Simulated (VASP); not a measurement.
# H2CO2 in VASP: a series of runs

The runs below take H2CO2 through single point, with PBE+D3(BJ).

All numbers are computed with VASP 6.6.1; they aren't measurements. Logs are shortened: lines on timing, memory, paths and dates and some standing lists are left out, and cuts for length are marked.

## Step 1: The cell of the first run

The cell holds a disordered packing, 40 atoms: a = 7.388 Å, b = 7.388 Å, c = 7.388 Å, α = 90.00°, β = 90.00°, γ = 90.00°.

## Step 2: Single point, PBE+D3(BJ)

Input file INCAR:

```
SYSTEM = H2CO2
ALGO = Normal
EDIFF = 1E-6
ENCUT = 520
GGA = PE
GGA_COMPAT = .False.
ISIF = 2
ISMEAR = -1
IVDW = 12
LASPH = .True.
LCHARG = .False.
LREAL = Auto
LWAVE = .False.
NBANDS = 98
NELM = 120
PREC = Accurate
SIGMA = 0.02
```

Input file KPOINTS:

```
k-points
0
Gamma
  1 1 1
  0 0 0
```

Input file POSCAR:

```
H2CO2
1.0
    7.3876590000      0.0000000000      0.0000000000
    0.0000000000      7.3876590000      0.0000000000
    0.0000000000      0.0000000000      7.3876590000
O C H
16 8 16
Direct
    0.0260569688      0.2581331921      0.6360878324
    0.3157157091      0.1945135800      0.6890274714
    0.8231024199      0.8123683023      0.1733160667
    0.8835816596      1.0737636916      0.0386184582
    0.2371793284      0.4646668180      0.1840501842
    0.2982676921      0.5044493797     -0.1072328866
    0.5720079933      0.9657727840      0.5461946741
    0.3714031739      0.7286882083      0.4976542637
    0.6984891966      0.3765062789      0.8250110082
    0.8247538226      0.6642835031      0.8383711268
    0.8036645979      0.4330059089      0.2564953255
    0.6292385721      0.4080995076      0.5026084718
    0.4765921112      0.8612877232      0.8639272603
    0.5300867298      1.0470569906      1.0909815951
    0.2030413153      1.0105501621      0.3464561643
    0.2502416530      0.8155222108      0.1173849524
    0.2027705935      0.2814017269      0.6022476132
    0.8443676136      0.9850211007      0.1737086132
    0.2973878464      0.4043635474      0.0182466462
    0.5220869020      0.7993465860      0.5057082359
    0.8200297280      0.4993056664      0.8721301294
    0.6679923911      0.3486760826      0.3550380439
    0.5504450057      1.0064081193      0.9353978033
    0.2137889689      0.9698471464      0.1690792713
    0.0282633511      0.1723008601      0.7450398022
    0.2305872537      0.3878901287      0.4910486529
    0.8658358487      0.7547451771      0.0606958172
    0.8195018205      1.0411958646      0.3109916145
    0.2146011341      0.6062949034      0.1588053807
    0.3603035820      0.2776386945      0.0228759882
    0.4699729644      1.0379607397      0.5773547480
    0.6506391267      0.7322211272      0.4845107225
    0.6020445719      0.4375811065      0.7648837067
    0.9219835404      0.4326945789      0.9531977586
    0.8324829286      0.5489424999      0.3131438525
    0.6044269233      0.2450437953      0.2787757258
    0.3824892297      0.7940269035      0.9452250029
    0.6241219309      1.0876923258      0.8335658156
    0.2338223786      0.8891449917      0.4254121637
    0.2053153780      1.0792458071      0.0756531941
```

Potentials or basis: VASP PAW PBE potentials, release 64 (O, C, H).

Run with:

```console
cat potpaw_PBE.64/O/POTCAR potpaw_PBE.64/C/POTCAR potpaw_PBE.64/H/POTCAR > POTCAR
mpirun -np 1 vasp_gam > vasp.out
```

OUTCAR:

```text
SYSTEM = H2CO2
   EDIFF = 1E-6
   ENCUT = 520
   GGA = PE
   ISIF = 2
   ISMEAR = -1
   IVDW = 12
   LASPH = .True.
   LREAL = Auto
   NELM = 120
   PREC = Accurate
 IVDW          = 12

 ion  position               nearest neighbor table
   1  0.026  0.258  0.636-  25 1.02  17 1.34
   2  0.316  0.195  0.689-  17 1.23
   3  0.823  0.812  0.173-  27 0.99  18 1.29
   4  0.884  0.074  0.039-  18 1.23
   5  0.237  0.465  0.184-  29 1.08  19 1.38
   6  0.298  0.504  0.893-  19 1.19
   7  0.572  0.966  0.546-  31 0.95  20 1.32
   8  0.371  0.729  0.498-  20 1.23
   9  0.698  0.377  0.825-  33 0.95  21 1.32
  10  0.825  0.664  0.838-  21 1.24
  11  0.804  0.433  0.256-  35 0.98  22 1.39
  12  0.629  0.408  0.503-  22 1.21
  13  0.477  0.861  0.864-  37 1.04  23 1.31
  14  0.530  0.047  0.091-  23 1.20
  15  0.203  0.011  0.346-  39 1.09  24 1.35
  16  0.250  0.816  0.117-  24 1.23
  17  0.203  0.281  0.602-  26 1.16   2 1.23   1 1.34
  18  0.844  0.985  0.174-  28 1.11   4 1.23   3 1.29
  19  0.297  0.404  0.018-  30 1.05   6 1.19   5 1.38
  20  0.522  0.799  0.506-  32 1.08   8 1.23   7 1.32
  21  0.820  0.499  0.872-  34 1.08  10 1.24   9 1.32
  22  0.668  0.349  0.355-  36 1.06  12 1.21  11 1.39
  23  0.550  0.006  0.935-  38 1.11  14 1.20  13 1.31
  24  0.214  0.970  0.169-  40 1.06  16 1.23  15 1.35
  25  0.028  0.172  0.745-   1 1.02
  26  0.231  0.388  0.491-  17 1.16
  27  0.866  0.755  0.061-   3 0.99
  28  0.820  0.041  0.311-  18 1.11
  29  0.215  0.606  0.159-   5 1.08
  30  0.360  0.278  0.023-  19 1.05
[... 8 lines left out ...]
  39  0.234  0.889  0.425-  15 1.09
  40  0.205  0.079  0.076-  24 1.06

  LATTYP: Found a simple cubic cell.
 ALAT       =     7.3876590000

  Lattice vectors:

 A1 = (   7.3876590000,   0.0000000000,   0.0000000000)
 A2 = (   0.0000000000,   7.3876590000,   0.0000000000)
 A3 = (   0.0000000000,   0.0000000000,   7.3876590000)

Analysis of symmetry for initial positions (statically):
=====================================================================
 Subroutine PRICEL returns:
 Original cell was already a primitive cell.

 Routine SETGRP: Setting up the symmetry group for a
 simple cubic supercell.

 Subroutine GETGRP returns: Found  1 space group operations
 (whereof  1 operations were pure point group operations)
 out of a pool of 48 trial point group operations.

The static configuration has the point symmetry C_1 .

Analysis of symmetry for dynamics (positions and initial velocities):
=====================================================================
 Subroutine PRICEL returns:
 Original cell was already a primitive cell.

 Routine SETGRP: Setting up the symmetry group for a
 simple cubic supercell.

 Subroutine GETGRP returns: Found  1 space group operations
 (whereof  1 operations were pure point group operations)
 out of a pool of 48 trial point group operations.

The dynamic configuration has the point symmetry C_1 .

 Subroutine INISYM returns: Found  1 space group operations
 (whereof  1 operations are pure point group operations),
 and found     1 'primitive' translations

----------------------------------------------------------------------------------------

                                     Primitive cell

  volume of cell :     403.2000

  direct lattice vectors                    reciprocal lattice vectors
     7.387659000  0.000000000  0.000000000     0.135360877  0.000000000  0.000000000
     0.000000000  7.387659000  0.000000000     0.000000000  0.135360877  0.000000000
     0.000000000  0.000000000  7.387659000     0.000000000  0.000000000  0.135360877

  length of vectors
     7.387659000  7.387659000  7.387659000     0.135360877  0.135360877  0.135360877

  position of ions in fractional coordinates (direct lattice)
     0.026056969  0.258133192  0.636087832
     0.315715709  0.194513580  0.689027471
     0.823102420  0.812368302  0.173316067
     0.883581660  0.073763692  0.038618458
     0.237179328  0.464666818  0.184050184
     0.298267692  0.504449380  0.892767113
[... 32 lines left out ...]
     0.233822379  0.889144992  0.425412164
     0.205315378  0.079245807  0.075653194

  ion indices of the primitive-cell ions
   primitive index   ion index
                 1           1
                 2           2
                 3           3
                 4           4
                 5           5
                 6           6
[... 32 lines left out ...]
                39          39
                40          40

----------------------------------------------------------------------------------------

 KPOINTS: k-points

Automatic generation of k-mesh.
 Grid dimensions read from file:
 generate k-points for:    1    1    1

 Generating k-lattice:

  Cartesian coordinates                     Fractional coordinates (reciprocal lattice)
     0.135360877  0.000000000  0.000000000     1.000000000  0.000000000  0.000000000
     0.000000000  0.135360877  0.000000000     0.000000000  1.000000000  0.000000000
     0.000000000  0.000000000  0.135360877     0.000000000  0.000000000  1.000000000

  Length of vectors
     0.135360877  0.135360877  0.135360877

  Shift w.r.t. Gamma in fractional coordinates (k-lattice)
     0.000000000  0.000000000  0.000000000

 Subroutine IBZKPT returns following result:
 ===========================================

 Found      1 irreducible k-points:

 Following reciprocal coordinates:
            Coordinates               Weight
  0.000000  0.000000  0.000000      1.000000
   k-points           NKPTS =      1   k-points in BZ     NKDIM =      1   number of bands    NBANDS=     98
   number of dos      NEDOS =    301   number of ions     NIONS =     40
   total plane-waves  NPLWV = 175616
   dimension x,y,z NGX =    56 NGY =   56 NGZ =   56
   dimension x,y,z NGXF=   112 NGYF=  112 NGZF=  112
   ions per type =              16   8  16
   NGX,Y,Z   is equivalent  to a cutoff of  12.60, 12.60, 12.60 a.u.
   NGXF,Y,Z  is equivalent  to a cutoff of  25.20, 25.20, 25.20 a.u.
 SYSTEM =  H2CO2
   PREC   = accura    normal or accurate (medium, high low for compatibility)
   ISTART =      0    job   : 0-new  1-cont  2-samecut
   ICHARG =      2    charge: 1-file 2-atom 10-const
   ISPIN  =      1    spin polarized calculation?
   LNONCOLLINEAR =      F non collinear calculations
   LSORBIT =      F    spin-orbit coupling
   LASPH  =      T    aspherical Exc in radial PAW
   ENCUT  =  520.0 eV  38.22 Ry    6.18 a.u.  13.74 13.74 13.74*2*pi/ulx,y,z
   NELM   =    120;   NELMIN=  2; NELMDL= -5     # of ELM steps
   EDIFF  = 0.1E-05   stopping-criterion for ELM
   LREAL  =      T    real-space projection
   EDIFFG = 0.1E-04   stopping-criterion for IOM
   NSW    =      0    number of steps for IOM
   IBRION =     -1    ionic relax: 0-MD 1-quasi-New 2-CG
   NFREE  =      0    steps in history (QN), initial steepest desc. (CG)
   ISIF   =      2    stress and relaxation
   ISYM   =      2    0-nonsym 1-usesym 2-fastsym
   POTIM  = 0.5000    time-step for ionic-motion
   TEBEG  =    0.0;   TEEND  =   0.0 temperature during run
   PSTRESS=    0.0 pullay stress
   NELECT =     144.0000    total number of electrons
   NUPDOWN=      -1.0000    fix difference up-down
   EMIN   =  10.00;   EMAX   =-10.00  energy-range for DOS
   EFERMI =   0.00;   METHOD = LEGACY
   ISMEAR =    -1;   SIGMA  =   0.02  broadening in eV -4-tet -1-fermi 0-gaus
   EFERMI_NEDOS =   21; number of points for ismear=-14 and -15
   IALGO  =     38    algorithm
   IMIX   =      4    mixing-type and parameters
     AMIX     =   0.40;   BMIX     =  1.00
     AMIX_MAG =   1.60;   BMIX_MAG =  1.00
  volume/ion in A,a.u.               =      10.08        68.02
  Fermi-wavevector in a.u.,A,eV,Ry     =   1.161508  2.194932 18.355627  1.349101
  Thomas-Fermi vector in A             =   2.298079
   LORBIT       =      0    0 simple, 1 ext, 2 COOP (PROOUT), +10 PAW based schemes
   GGA     = PE    functional components
   LHFCALC =     F    Hartree Fock is set to
   AEXX    =    0.0000 exact exchange contribution
   IVDW    =    12    specifies the selected vdW correction
   LEPSILON=     F    determine dielectric tensor
   LRPA    =     F    only Hartree local field effects (RPA)
 non-spin polarized calculation
  energy-cutoff  :      520.00
  volume of cell :      403.20
 maximum number of plane-waves:      5414
 NGX is ok and might be reduce to    54

 number of electron     144.0000004 magnetization

 Free energy of the ion-electron system (eV)
  ---------------------------------------------------
  ext. energy  EPLUGINS =         0.00000000
  ---------------------------------------------------
  free energy    TOTEN  =      -238.22385065 eV

  energy without entropy =     -238.22385065  energy(sigma->0) =     -238.22385065

 E-fermi :  -1.0227     XC(G=0):  -7.9614

 val. band max:       -1.5442356464   @ k =   0.0000   0.0000   0.0000
 cond. band min:       2.7464645084   @ k =   0.0000   0.0000   0.0000
 fundamental gap:      4.2907001548
 Fermi energy:        -1.0227487982

 k-point     1 :       0.0000    0.0000    0.0000
  band No.  band energies     occupation
      1     -23.8040      2.00000
      2     -23.5202      2.00000
      3     -23.2810      2.00000
      4     -23.2480      2.00000
      5     -23.1558      2.00000
      6     -22.9080      2.00000
[... 76 lines left out ...]
     83       6.1340      0.00000
     84       6.3346      0.00000
 [bands above 84 left out]

------------------------ aborting loop because EDIFF is reached ----------------------------------------

 Edisp (eV)   -2.36596

 E8    (eV) :    -0.5605

  FORCE on cell =-STRESS in cart. coord.  units (eV):
  Direction    XX          YY          ZZ          XY          YZ          ZX
  --------------------------------------------------------------------------------------
  -------------------------------------------------------------------------------------
  Total       8.86587     7.96759     9.69488    -4.32776     4.93650     0.29500
  in kB      35.22988    31.66043    38.52411   -17.19701    19.61593     1.17221
  external pressure =       35.14 kB  Pullay stress =        0.00 kB

 VOLUME and BASIS-vectors are now :
 -----------------------------------------------------------------------------
  energy-cutoff  :      520.00
  volume of cell :      403.20
      direct lattice vectors                 reciprocal lattice vectors
     7.387659000  0.000000000  0.000000000     0.135360877  0.000000000  0.000000000
     0.000000000  7.387659000  0.000000000     0.000000000  0.135360877  0.000000000
     0.000000000  0.000000000  7.387659000     0.000000000  0.000000000  0.135360877

 POSITION                                       TOTAL-FORCE (eV/Angst)
 -----------------------------------------------------------------------------------
      0.19250      1.90700      4.69920         0.249707     -0.609835      1.117723
      2.33240      1.43700      5.09030         0.035958     -0.024437     -0.616733
      6.08080      6.00150      1.28040         0.086719     -2.523044      1.196788
      6.52760      0.54494      0.28530         0.926521      0.206813      0.163264
      1.75220      3.43280      1.35970        -0.209392      0.910925     -0.946501
      2.20350      3.72670      6.59546         0.038843      1.709776     -3.062974
[... 32 lines left out ...]
      1.72740      6.56870      3.14280        -0.000578      1.258524     -1.085228
      1.51680      0.58544      0.55890        -0.466039      0.878695     -0.248194
 -----------------------------------------------------------------------------------
    total drift:                               -0.015442     -0.009208     -0.010952

  FREE ENERGIE OF THE ION-ELECTRON SYSTEM (eV)
  ---------------------------------------------------
  free  energy   TOTEN  =      -240.5898123432 eV

  energy  without entropy=     -240.5898123432  energy(sigma->0) =     -240.58981234
```

It took 2.2 min on 1 thread of Intel Xeon 8481C, shared host; peak memory 0.38 GiB.

What came out:

```
Free energy                : -240.5898 eV
Pressure                   : 3.5 GPa
Largest force              : 3.787 eV/Å
Band gap on the k mesh     : 4.29 eV
Dispersion energy per atom : -0.059 eV
```

Forces on the atoms (eV/Å):
```
O    0.250 -0.610  1.118
O    0.036 -0.024 -0.617
O    0.087 -2.523  1.197
O    0.927  0.207  0.163
O   -0.209  0.911 -0.947
O    0.039  1.710 -3.063
O    0.683 -0.347 -1.004
O   -0.250  0.867 -0.126
O    0.747  0.331  1.121
O   -0.411 -1.141  0.144
O   -0.708 -0.908 -0.346
O   -0.802 -0.351  0.107
O   -0.716 -1.273 -0.276
O   -0.383  1.391  2.982
O   -0.241 -1.349 -0.341
O   -0.955 -0.953 -0.261
C    0.306  0.585 -0.534
C    0.065  2.260 -0.152
C   -0.560  1.474  3.443
C    1.018 -0.470  0.134
C    0.633  0.491  0.146
C    1.685  2.681  0.085
C   -0.358 -0.903 -2.603
C    1.089 -0.649  2.308
H   -0.507  0.711 -1.158
H   -0.195 -1.114  1.024
H   -0.271  0.055 -1.066
H    0.122  0.027 -0.296
H    0.434 -1.802  0.737
H    0.556 -1.793  0.117
H   -1.597  1.614  0.681
H    0.082 -1.102 -0.218
H   -1.400  0.419 -1.124
H    0.589 -0.217  0.303
H    0.057 -0.032  0.349
H   -0.444 -1.158 -0.616
H    0.978  1.106 -0.422
H    0.092 -0.257  0.344
H   -0.001  1.259 -1.085
H   -0.466  0.879 -0.248
```

Levels at points of the mesh, in eV from the valence-band top:
| k point | band 68 | band 69 | band 70 | band 71 | band 72 | band 73 | band 74 | band 75 | band 76 | band 77 |
| --- | --- | --- | --- | --- | --- | --- | --- | --- | --- | --- |
| (0.00, 0.00, 0.00) | -0.59 | -0.44 | -0.29 | -0.16 | 0.00 | 4.29 | 4.35 | 4.64 | 4.70 | 4.88 |

Caveat: the k points lie up to 0.85 Å⁻¹ apart.

## Step 3: Single point, PBE+D3(BJ)

Input file INCAR:

```
  PREC = Accurate
  ENCUT = 520
  EDIFF = 1E-6
  ISMEAR = -1
  SIGMA = 0.02
  LREAL = Auto
  LASPH = True
  NELM = 120
  ALGO = Normal
  ISIF = 2
  LWAVE = False
  LCHARG = False
  GGA = PE
  IVDW = 12
  NBANDS = 98
  GGA_COMPAT = False
```

Input file KPOINTS:

```
regular mesh
0
Gamma
  1 1 1
```

Input file POSCAR:

```
H2CO2
1.0
    7.3876590000      0.0000000000      0.0000000000
    0.0000000000      7.3876590000      0.0000000000
    0.0000000000      0.0000000000      7.3876590000
O C H
16 8 16
Direct
    0.0385101695      0.2588641409      0.6495291675
    0.3354648611      0.1794208422      0.6879581204
    0.8125984158      0.8302088659      0.1765376556
    0.9224031591      1.0832118808      0.0335694975
    0.2574563877      0.4720845941      0.1742365207
    0.2682852579      0.5153865386     -0.1325318345
    0.5836896370      0.9706728478      0.4813297419
    0.3735960201      0.7401262024      0.4732757698
    0.7079915302      0.3758971550      0.8400360656
    0.8187844079      0.6591939341      0.8398871686
    0.7909406755      0.4046613413      0.2628302146
    0.6005285301      0.4089658172      0.5005239143
    0.4700677170      0.8512845544      0.8853684232
    0.5111632792      1.0771206413      1.0940678231
    0.1731536336      0.9881750092      0.3690749668
    0.2092002351      0.8059251246      0.1257773268
    0.2155757324      0.2752834152      0.6157024844
    0.8740387178      1.0045672113      0.1720301384
    0.2945858763      0.4174394081      0.0048729916
    0.5256604291      0.8016612570      0.4836038047
    0.8348382079      0.5012954713      0.8747290583
    0.6464970839      0.3596538498      0.3552681573
    0.5375451141      1.0111051417      0.9389036500
    0.2014711291      0.9568931105      0.1912243107
    0.0105446123      0.1628391348      0.7366745000
    0.2480081985      0.3826245906      0.5212476645
    0.8396164468      0.7841861678      0.0477688534
    0.8539646998      1.0637334506      0.3069849326
    0.2123270714      0.6092322345      0.1761045008
    0.3514374445      0.2825793665      0.0106122927
    0.4908456116      1.0680108543      0.5267297800
    0.6409878962      0.7122418617      0.4707580575
    0.6070393883      0.4184816868      0.7628668297
    0.9553906048      0.4370125909      0.9219564682
    0.8597446092      0.4850250939      0.3368184698
    0.5537884193      0.2737403012      0.2739974869
    0.3744081853      0.8107981162      0.9877553904
    0.6506391267      1.0690937413      0.8583774644
    0.2233319107      0.8673383544      0.4313138979
    0.2294772945      1.0864740779      0.1233408310
```

Potentials or basis: VASP PAW PBE potentials, release 64 (O, C, H).

Run with:

```console
cat potpaw_PBE.64/O/POTCAR potpaw_PBE.64/C/POTCAR potpaw_PBE.64/H/POTCAR > POTCAR
mpirun -np 1 vasp_gam > vasp.out
```

It took 58 s on 1 thread of Intel Xeon 8481C, shared host; peak memory 0.39 GiB.

The run converged. Its results:

```
Free energy                : -240.9409 eV
Pressure                   : 1.7 GPa
Largest force              : 4.034 eV/Å
Band gap on the k mesh     : 4.08 eV
Dispersion energy per atom : -0.059 eV
```

Forces on the atoms (eV/Å):
```
O    0.125  0.332 -0.548
O   -1.185  0.326 -1.047
O    1.235  0.450 -1.381
O    0.215 -0.273  0.407
O   -0.573  0.698  0.156
O    0.459 -1.560  1.700
O   -1.154  1.612  1.262
O   -1.600 -0.266  0.559
O    0.077 -0.233  0.304
O   -0.028  2.232 -0.046
O    0.727 -0.157 -0.995
O   -0.162  1.373  3.286
O   -0.696  0.881  1.369
O   -0.131 -0.591 -1.549
O    0.375 -1.196 -0.959
O    0.248 -1.269 -0.990
C    1.051 -1.248  1.498
C   -1.922 -0.363 -0.113
C   -0.825  2.538 -0.965
C    1.448  0.213 -0.858
C   -1.206 -1.784 -0.845
C   -2.090 -1.843 -2.917
C    0.923 -0.941  1.604
C    0.332  2.837  2.450
H    0.229 -0.192  0.208
H   -0.090  0.367 -0.443
H   -0.489 -0.101  0.758
H    0.274  0.195 -0.143
H    0.722 -1.423 -0.239
H    0.256 -0.319 -0.535
H    0.642 -1.164 -0.351
H    0.427 -0.401  0.265
H    0.256  0.304  0.099
H    0.787 -0.349  0.755
H    1.074  0.963  0.720
H    0.660  0.019 -0.150
H    0.925  0.484 -1.710
H   -0.780 -0.257 -0.407
H   -0.079  0.746  0.039
H   -0.455 -0.642 -0.247
```

Stress tensor (GPa, compression positive):
```
 2.65 -0.74  0.40
-0.74  2.08  1.20
 0.40  1.20  0.34
```

Levels at points of the mesh, in eV from the valence-band top:
```tsv
k point	band 69	band 70	band 71	band 72	band 73	band 74	band 75	band 76
(0.00, 0.00, 0.00)	-0.45	-0.28	-0.03	0.00	4.08	4.36	4.70	4.78
```

Caveat: the k points lie up to 0.85 Å⁻¹ apart.
